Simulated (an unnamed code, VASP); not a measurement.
One calculation of KF, two programs

Contents of INCAR:

```
PREC     = Accurate       # precision mode
ENCUT    = 520            # plane-wave cutoff, eV
EDIFF    = 1E-6           # SCF threshold, eV
ISMEAR   = 0              # smearing method
SIGMA    = 0.05           # smearing width, eV
LREAL    = False          # projectors in reciprocal space
LASPH    = True           # aspherical terms in the spheres
NELM     = 100            # most SCF steps
ALGO     = Normal         # electronic algorithm
ISIF     = 2              # what is computed and relaxed
LWAVE    = False          # write WAVECAR
LCHARG   = False          # write CHGCAR
GGA      = PE             # functional
NBANDS   = 15             # bands
```

Contents of KPOINTS:

```
regular mesh
0
Gamma
  8 8 8
```

File POSCAR:

```
KF
1.0
    0.0000000000      2.7105354767      2.9138256375
    2.9002729601      0.0000000000      2.9138256375
    2.9002729601      2.7105354767      0.0000000000
K F
1 1
Direct
    0.0000000000      0.0000000000      0.0000000000
    0.5000000000      0.5000000000      0.5000000000
```

Input for the unnamed code:

```yaml
crystal:
  lattice:
    - [0.0, 2.7105354767, 2.9138256375]
    - [2.9002729601, 0.0, 2.9138256375]
    - [2.9002729601, 2.7105354767, 0.0]
  atoms:
    - { symbol: K, position: [0.0, 0.0, 0.0] }
    - { symbol: F, position: [0.5, 0.5, 0.5] }
basis:
  ecutwfc: 520.0
kpoints:
  mp_grid: { grid: [8, 8, 8] }
hamiltonian:
  xc: pbe
scf:
  occupations: { method: gaussian, width: 0.05 }
output:
  forces: true
  stress: true
  eigenvalues: true
```

Change from the starting cell: normal strain along x +0.0700, normal strain along z +0.0750.

Alike in both runs: task single point; functional PBE; k mesh 8 × 8 × 8; occupations gaussian, width 0.05 eV; no spin polarisation.

|  | VASP | unnamed code |
| --- | --- | --- |
| version | VASP 6.6.1 | unnamed code |
| potentials or method | VASP PAW PBE potentials, release 64 (K_sv, F) | scalar-relativistic, plane waves, PAW |
| plane-wave cutoff (eV) | 520 | 520 |
| valence electrons in the cell | 16 | 16 |

VASP gave:

```
gap on the k mesh at the Fermi level (eV)                     : 5.26
least direct gap on the mesh (eV)                             : 5.26
pressure (GPa)                                                : -2.7
traceless stress, the component that is largest in VASP (GPa) : 0.99
```

Which values does the unnamed code return?

gap on the k mesh at the Fermi level (eV): 5.27; least direct gap on the mesh (eV): 5.27; pressure (GPa): -2.7; traceless stress, the component that is largest in VASP (GPa): 0.93.

Time and hardware:

- unnamed code: 1.9 s of wall time on 1 thread of an Intel Xeon 6975P-C (Granite Rapids), started by `dft run input.yaml --threads 1 --pin off --max-ram 2048MiB --backend cpu --events-out ev --progress --plain --runs-dir out`.

Each run was timed once on a shared host, so it is rough. A run may also have computed things that aren't shown. The unnamed code was a development build. These times show the scale of the cost.
